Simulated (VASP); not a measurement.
Input of a VASP 6.6.1 run:

File INCAR:

```
SYSTEM = Ti
  PREC = Accurate
  ENCUT = 500
  EDIFF = 1E-6
  ISMEAR = -1
  SIGMA = 0.1
  LREAL = .FALSE.
  LASPH = .TRUE.
  NELM = 120
  ALGO = Normal
  ISIF = 2
  LWAVE = .FALSE.
  LCHARG = .FALSE.
  NBANDS = 12
  GGA_COMPAT = .FALSE.
```

KPOINTS

```
Automatic mesh
0
G
  16 16 15
  0 0 0
```

POSCAR

```
Ti
1.0
    2.6400629396      0.0000000000      0.0000000000
   -1.3200314698      2.2863615732      0.0000000000
    0.0000000000      0.0000000000      2.6360028095
Ti
1
Direct
    0.0000000000      0.0000000000      0.0000000000
```

Potentials or basis: VASP PAW LDA potentials, release 64 (Ti_sv).

Command:

```sh
$ cat potpaw_LDA.64/Ti_sv/POTCAR > POTCAR
$ mpirun -np 1 vasp_std > vasp.out
```

**Question.** What does it give for the band gap on the k mesh?

**Answer.** Zero (bands 6 and 7 overlap by 0.61 eV).

**Question.** Predict the pressure.

**Answer.** 1.9 GPa.

The LDA single point behind this needed 39 s of wall time on one MPI rank of Intel Xeon 8481C. The host was shared, so the time is rough.
